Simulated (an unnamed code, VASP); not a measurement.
## One calculation of TaSi3, two programs

Contents of INCAR:

```
PREC = Accurate ; ENCUT = 500
EDIFF = 1E-7 ; ISMEAR = 0
SIGMA = 0.1 ; LREAL = F
LASPH = T ; NELM = 120
ALGO = Normal ; ISIF = 3
LWAVE = F ; LCHARG = F
GGA = PE ; IBRION = 2
NSW = 90 ; EDIFFG = -0.04
GGA_COMPAT = F ; NELMIN = 4
```

Contents of KPOINTS:

```
regular mesh
0
Gamma
  6 6 6
```

POSCAR

```
TaSi3
1.0
    0.0000000000      3.1429738197      3.1429738197
    3.1429738197      0.0000000000      3.1429738197
    3.1429738197      3.1429738197      0.0000000000
Ta Si
1 3
Direct
    0.0000000000      0.0000000000      0.0000000000
    0.5000000000      0.5000000000      0.5000000000
    0.2500000000      0.2500000000      0.2500000000
    0.7500000000      0.7500000000      0.7500000000
```

Input for the unnamed code:

```yaml
crystal:
  lattice:
    - [0.0, 3.1429738197, 3.1429738197]
    - [3.1429738197, 0.0, 3.1429738197]
    - [3.1429738197, 3.1429738197, 0.0]
  atoms:
    - { symbol: Ta, position: [0.0, 0.0, 0.0] }
    - { symbol: Si, position: [0.5, 0.5, 0.5] }
    - { symbol: Si, position: [0.25, 0.25, 0.25] }
    - { symbol: Si, position: [0.75, 0.75, 0.75] }
basis:
  ecutwfc: 420
kpoints:
  mp_grid: { grid: [6, 6, 6] }
hamiltonian:
  xc: pbe
scf:
  occupations: { method: gaussian, width: 0.1 }
  lower_state_search: "off"
output:
  forces: true
  stress: true
  eigenvalues: true
relax:
  adjacent_minimum: "off"
  f_tol: 0.04
  max_steps: 70
  cell: { stress_tol: 0.4 }
```

Alike in both runs: task relaxation of cell and atoms; functional PBE; k mesh 6 × 6 × 6; occupations gaussian, width 0.1 eV; no spin polarisation.

|  | VASP | unnamed code |
| --- | --- | --- |
| version | VASP 6.6.1 | unnamed code |
| potentials or method | VASP PAW PBE potentials, release 64 (Ta_pv, Si), cutoff 500 eV | scalar-relativistic, plane waves, PAW |
| valence electrons in the cell | 23 | 25 |

|  | VASP | unnamed code | unnamed code less VASP |
| --- | --- | --- | --- |
| gap on the k mesh at the Fermi level, each at its own relaxed structure (eV) | none | none | - |
| relaxed volume (Å³/atom) | 15.31 | 15.31 | 0.000 |
| relaxed cell length with the largest relative difference (Å) | 4.424 | 4.424 | 0.0000 |

A gap of «none» marks a metal or a gap that the smearing closes. VASP's potentials hold 23 valence electrons a cell and the unnamed code's 25, so a difference there can come from the potentials and not from the codes.

Neither program's run includes spin-orbit coupling.

Run times:

|  | unnamed code | VASP |
| --- | --- | --- |
| wall time | 5.2 s | not given |
| run on | 1 thread | 1 core |
| processor | Arm Neoverse V1 | Intel Xeon 8259CL |
| launch command | `dft run input.yaml --threads 1 --pin off --max-ram 2560MiB --backend cpu --events-out ev --progress --plain --runs-dir out` | `mpirun -np 1 vasp_std > vasp.out` |

Each time is that of a single run on a shared host, so it is rough. The unnamed code's time covers its whole relaxation, of 4 steps. The unnamed code was a development build.
